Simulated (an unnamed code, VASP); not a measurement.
**Hf2N in VASP and in the unnamed code**

```
Hf N
1.0
     5.43598    0.00000    0.00000
     0.00000    5.25216    0.00000
     0.00000    0.00000    3.20058
Hf N
4 2
Cartesian
  1.4558 1.6965 0.0000
  3.9802 3.5557 0.0000
  4.1738 0.9296 1.6003
  1.2622 4.3225 1.6003
  0.0000 0.0000 0.0000
  2.7180 2.6261 1.6003
```

Change from the starting cell: mode 4 frozen in at -0.205 Å, normal strain along x +0.0350.

Alike in both runs: task single point; functional LDA; k mesh 8 × 8 × 12; occupations gaussian, width 0.15 eV; no spin polarisation.

```csv
,VASP,unnamed code
version,VASP 6.6.1,unnamed code
potentials or method,"VASP PAW LDA potentials, release 64 (Hf_pv, N), cutoff 520 eV","scalar-relativistic, plane waves, PAW"
valence electrons in the cell,50,114
```

```csv
,VASP,unnamed code,unnamed code less VASP
gap on the k mesh at the Fermi level (eV),none,none,-
pressure (GPa),-7.7,-7.4,+0.30
"traceless stress, the component that is largest in VASP (GPa)",-9.05,-9.08,-0.032
rms of the force components (eV/Å),0.230,0.225,-0.0059
```

LDA's correlation is that of Perdew and Zunger in VASP and of Perdew and Wang (1992) in the unnamed code. Atom by atom the forces differ by 0.006 eV/Å (rms over components). A gap of «none» marks a metal or a gap that the smearing closes. VASP's potentials hold 50 valence electrons a cell and the unnamed code's 114, so a difference there can come from the potentials and not from the codes.

Neither program's run includes spin-orbit coupling.

Run times:

|  | VASP | unnamed code |
| --- | --- | --- |
| wall time | not given | 49 s |
| run on | 1 core | 4 threads |
| processor | Intel Xeon 6975P-C (Granite Rapids) | Arm Neoverse N1 |
| launch command | `mpirun -np 1 vasp_std > vasp.out` | `dft run input.yaml --threads 4 --pin off --max-ram 8192MiB --backend cpu --events-out ev --progress --plain --runs-dir out` |

Each time is that of a single run on a host shared with other jobs, which can slow it. A run may also have computed things that aren't shown. The unnamed code was a development build. These times show the scale of the cost.
